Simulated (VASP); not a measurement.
## Ga2O3: single point with PBE

The system is Ga2O3.

```xyz
40
Lattice="2.5290 1.4601 4.5413 -5.0580 2.9202 9.0826 0.0000 -5.8404 9.0826" Properties=species:S:1:pos:R:3 pbc="T T T"
Ga    0.0000    0.0000   11.6599
Ga    0.0000    0.0000    8.7760
Ga    0.0000    0.0000    1.9640
Ga    0.0000    0.0000    4.8480
Ga    0.0000   -2.9202   16.2012
Ga    0.0000   -2.9202   13.3173
Ga    0.0000   -2.9202    6.5053
Ga    0.0000   -2.9202    9.3893
Ga   -2.5290    1.4601   16.2012
Ga   -2.5290    1.4601   13.3173
Ga   -2.5290    1.4601    6.5053
Ga   -2.5290    1.4601    9.3893
Ga   -2.5290   -1.4601   20.7425
Ga   -2.5290   -1.4601   17.8586
Ga   -2.5290   -1.4601   11.0466
Ga   -2.5290   -1.4601   13.9306
O     0.7665    1.5925    5.6766
O     0.9959   -1.4601    5.6766
O    -1.7624   -0.1324    5.6766
O    -0.7665   -1.5925    7.9473
O     1.7624    0.1324    7.9473
O    -0.9959    1.4601    7.9473
O     0.7665   -1.3277   10.2179
O     0.9959   -4.3803   10.2179
O    -1.7624   -3.0526   10.2179
O    -0.7665   -4.5127   12.4886
O     1.7624   -2.7878   12.4886
O    -0.9959   -1.4601   12.4886
O    -1.7624    3.0526   10.2179
O    -1.5331    0.0000   10.2179
O    -4.2914    1.3277   10.2179
O    -3.2955   -0.1324   12.4886
O    -0.7665    1.5925   12.4886
O    -3.5249    2.9202   12.4886
O    -1.7624    0.1324   14.7593
O    -1.5331   -2.9202   14.7593
O    -4.2914   -1.5925   14.7593
O    -3.2955   -3.0526   17.0299
O    -0.7665   -1.3277   17.0299
O    -3.5249    0.0000   17.0299
```

```json
{
 "Program": "VASP 6.6.1",
 "Task": "single point",
 "Functional": "PBE",
 "Potentials or basis": "VASP PAW PBE potentials, release 64 (Ga_d, O)",
 "Cutoff": "520 eV",
 "k mesh": "1 × 1 × 1, shifted",
 "Occupations": "gaussian, width 0.01 eV",
 "Spin": "no spin polarisation",
 "Dipole correction": "no",
 "Further INCAR settings": "LREAL = Auto; ALGO = Normal; EDIFF = 1e-06; NBANDS = 202"
}
```

- Pressure: 0.9 GPa
- Largest force: 0.016 eV/Å
- Band gap on the k mesh: 3.58 eV

Forces on the atoms (eV/Å):
```
Ga  -0.001  0.002  0.008
Ga  -0.001  0.002 -0.008
Ga   0.001 -0.002 -0.008
Ga   0.001 -0.002  0.008
Ga  -0.001  0.002  0.008
Ga  -0.001  0.002 -0.008
Ga   0.001 -0.002 -0.008
Ga   0.001 -0.002  0.008
Ga  -0.001  0.002  0.008
Ga  -0.001  0.002 -0.008
Ga   0.001 -0.002 -0.008
Ga   0.001 -0.002  0.008
Ga  -0.001  0.002  0.008
Ga  -0.001  0.002 -0.008
Ga   0.001 -0.002 -0.008
Ga   0.001 -0.002  0.008
O   -0.008  0.014  0.000
O   -0.002 -0.004 -0.003
O    0.004  0.000  0.003
O    0.008 -0.014  0.000
O   -0.004  0.000 -0.003
O    0.002  0.004  0.003
O   -0.008  0.014  0.000
O   -0.002 -0.004 -0.003
O    0.004  0.000  0.003
O    0.008 -0.014  0.000
O   -0.004  0.000 -0.003
O    0.002  0.004  0.003
O   -0.008  0.014  0.000
O   -0.002 -0.004 -0.003
O    0.004  0.000  0.003
O    0.008 -0.014  0.000
O   -0.004  0.000 -0.003
O    0.002  0.004  0.003
O   -0.008  0.014  0.000
O   -0.002 -0.004 -0.003
O    0.004  0.000  0.003
O    0.008 -0.014  0.000
O   -0.004  0.000 -0.003
O    0.002  0.004  0.003
```

Stress tensor (GPa, compression positive):
```
 0.98 -0.10 -0.14
-0.10  1.09 -0.08
-0.14 -0.08  0.75
```

Levels at points of the mesh, in eV from the valence-band top:
```tsv
k point	band 173	band 174	band 175	band 176	band 177	band 178	band 179	band 180
(0.25, 0.25, 0.25)	-0.19	-0.19	-0.15	0.00	3.58	6.13	6.13	6.21
```

It took 5.8 min on 1 thread of Intel(R) Xeon(R) 6975P-C (Granite Rapids), on a shared host, peak memory 0.55 GiB.

Caveat: the k points lie up to 1.17 Å⁻¹ apart; a shifted mesh leaves out Γ, where band edges can lie. A k mesh can miss the band edges.
